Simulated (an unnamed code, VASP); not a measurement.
# PbF2 in VASP and in the unnamed code

```
Pb F
1.0
     2.88681    2.88681    0.00000
    -2.88681    2.88681    0.00000
     0.00000    2.88681    2.88681
Pb F
1 2
Direct
  0.00000 0.00000 0.00000
  0.25000 0.75000 0.50000
  0.75000 0.25000 0.50000
```

Alike in both runs: task single point; functional r2SCAN; k mesh 8 × 8 × 8; no spin polarisation.

|  | VASP | unnamed code |
| --- | --- | --- |
| version | VASP 6.6.1 | unnamed code |
| potentials or method | VASP PAW PBE potentials, release 64 (Pb_d, F) | PAW with the unnamed code's default frozen-core files, scalar-relativistic |
| plane-wave cutoff (eV) | 520 | 500 |
| occupations | gaussian, width 0.01 eV | fixed |
| valence electrons in the cell | 28 | 28 |

```csv
,VASP,unnamed code,unnamed code less VASP
gap on the k mesh at the Fermi level (eV),4.89,4.89,-0.002
pressure (GPa),7.0,7.0,+0.01
```

VASP's potentials were made for PBE, not for r2SCAN.

Neither program's run includes spin-orbit coupling.

Cost of the runs:

|  | VASP | unnamed code |
| --- | --- | --- |
| wall time | not given | 9.2 s |
| run on | 1 core | 1 thread |
| processor | Intel Xeon 6975P-C (Granite Rapids) | Arm Neoverse N1 |
| launch command | `mpirun -np 1 vasp_std > vasp.out` | `dft run input.yaml --threads 1 --pin off --max-ram 3072MiB --backend cpu --events-out ev --progress --plain --runs-dir out` |

Each time is that of a single run on a host shared with other jobs, which can slow it. A run may also have computed things that aren't shown. The unnamed code was a development build. These times show the scale of the cost.
